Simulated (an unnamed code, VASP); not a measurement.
Two plane-wave programs on ZnO

File INCAR:

```
ALGO = Normal
DIPOL = 0.5 0.5 0.500
EDIFF = 1E-6
ENCUT = 520
GGA = PE
IDIPOL = 3
ISIF = 2
ISMEAR = -1
LASPH = T
LCHARG = F
LDIPOL = T
LREAL = F
LWAVE = F
NBANDS = 26
NELM = 80
PREC = Accurate
SIGMA = 0.02
```

The input KPOINTS:

```
k-points
0
Gamma
  9 6 1
```

Contents of POSCAR:

```
ZnO
1.0
    3.2791047000      0.0000000000      0.0000000000
    0.0000000000      5.2939910131      0.0000000000
    0.0000000000      0.0000000000     16.9466000000
Zn O
2 2
Direct
    0.7500000000      0.0604846020      0.4720712123
    0.2500000000      0.5604846020      0.5279287877
    0.7500000000      0.4395153980      0.4720712123
    0.2500000000      0.9395153980      0.5279287877
```

Input for the unnamed code:

```yaml
crystal:
  lattice:
    - [3.2791047, 0.0, 0.0]
    - [0.0, 5.2939910131, 0.0]
    - [0.0, 0.0, 16.9466]
  atoms:
    - { symbol: Zn, position: [0.75, 0.060484602, 0.4720712123] }
    - { symbol: O, position: [0.75, 0.439515398, 0.4720712123] }
    - { symbol: Zn, position: [0.25, 0.560484602, 0.5279287877] }
    - { symbol: O, position: [0.25, 0.939515398, 0.5279287877] }
kpoints:
  mp_grid: { grid: [9, 6, 1] }
scf:
  occupations: { method: fermi_dirac, width: 0.02 }
hamiltonian:
  xc: pbe
  pseudopotentials: { kind: paw }
output:
  forces: true
  stress: true
  eigenvalues: true
  populations: true
efield:
  axis: 3
  amplitude: 0
  dipole_correction: true
```

Alike in both runs: task single point; functional PBE; k mesh 9 × 6 × 1; occupations fermi-dirac, width 0.02 eV; no spin polarisation.

```csv
,VASP,unnamed code
version,VASP 6.6.1,unnamed code
potentials or method,"VASP PAW PBE potentials, release 64 (Zn, O)","PAW with the unnamed code's default frozen-core files, scalar-relativistic"
plane-wave cutoff (eV),520,420
valence electrons in the cell,36,36
```

```tsv
	VASP	unnamed code	unnamed code less VASP
gap on the k mesh at the Fermi level (eV)	1.18	1.20	+0.025
rms of the force components (eV/Å)	0.912	0.937	+0.0249
```

Cost of the runs:

- unnamed code: 12 s of wall time on 1 thread of an Intel Xeon Platinum 8488C (Sapphire Rapids), started by `dft run input.yaml --threads 1 --pin off --max-ram 3584MiB --backend cpu --events-out ev --progress --plain --runs-dir out`.

Each time is that of a single run on a shared host, so it is rough. A run may also have computed things that aren't shown. The unnamed code was a development build.
